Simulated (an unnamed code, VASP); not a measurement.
Y: VASP beside the unnamed code

INCAR

```
PREC = Accurate
ENCUT = 600
EDIFF = 1E-7
ISMEAR = 0
SIGMA = 0.1
LREAL = False
LASPH = True
NELM = 60
ALGO = Fast
ISIF = 3
LWAVE = False
LCHARG = False
GGA = PE
IBRION = 2
NSW = 90
EDIFFG = -0.04
```

KPOINTS

```
regular mesh
0
Gamma
  3 3 6
```

POSCAR

```
Y
1.0
    6.0404513334      0.0000000000      0.0000000000
   -3.0202256667      5.2311843050      0.0000000000
    0.0000000000      0.0000000000      3.7030592957
Y
3
Direct
    0.0000000000      0.0000000000      0.0000000000
    0.3333333333      0.6666666667      0.5000000000
    0.6666666667      0.3333333333      0.5000000000
```

Input for the unnamed code:

```yaml
crystal:
  lattice:
    - [6.0404513334, 0.0, 0.0]
    - [-3.0202256667, 5.231184305, 0.0]
    - [0.0, 0.0, 3.7030592957]
  atoms:
    - { symbol: "Y", position: [0.0, 0.0, 0.0] }
    - { symbol: "Y", position: [0.3333333333, 0.6666666667, 0.5] }
    - { symbol: "Y", position: [0.6666666667, 0.3333333333, 0.5] }
basis:
  ecutwfc: 420
kpoints:
  mp_grid: { grid: [3, 3, 6] }
hamiltonian:
  xc: pbe
scf:
  occupations: { method: gaussian, width: 0.1 }
  lower_state_search: "off"
output:
  forces: true
  stress: true
  eigenvalues: true
relax:
  adjacent_minimum: "off"
  f_tol: 0.04
  max_steps: 70
  cell: { stress_tol: 0.4 }
```

Alike in both runs: task relaxation of cell and atoms; functional PBE; k mesh 3 × 3 × 6; occupations gaussian, width 0.1 eV; no spin polarisation.

|  | VASP | unnamed code |
| --- | --- | --- |
| version | VASP 6.6.1 | unnamed code |
| potentials or method | VASP PAW PBE potentials, release 64 (Y_sv), cutoff 600 eV | scalar-relativistic, plane waves, PAW |
| valence electrons in the cell | 33 | 33 |

```tsv
	VASP	unnamed code	unnamed code less VASP
gap on the k mesh at the Fermi level, each at its own relaxed structure (eV)	none	none	-
relaxed volume (Å³/atom)	32.21	32.31	+0.099
relaxed cell length with the largest relative difference (Å)	5.627	5.634	+0.0076
```

A gap of «none» marks a metal or a gap that the smearing closes.

The k mesh is coarse, so the values compare programs but aren't converged. Noted on VASP's run: the volume moved by over 15 %.
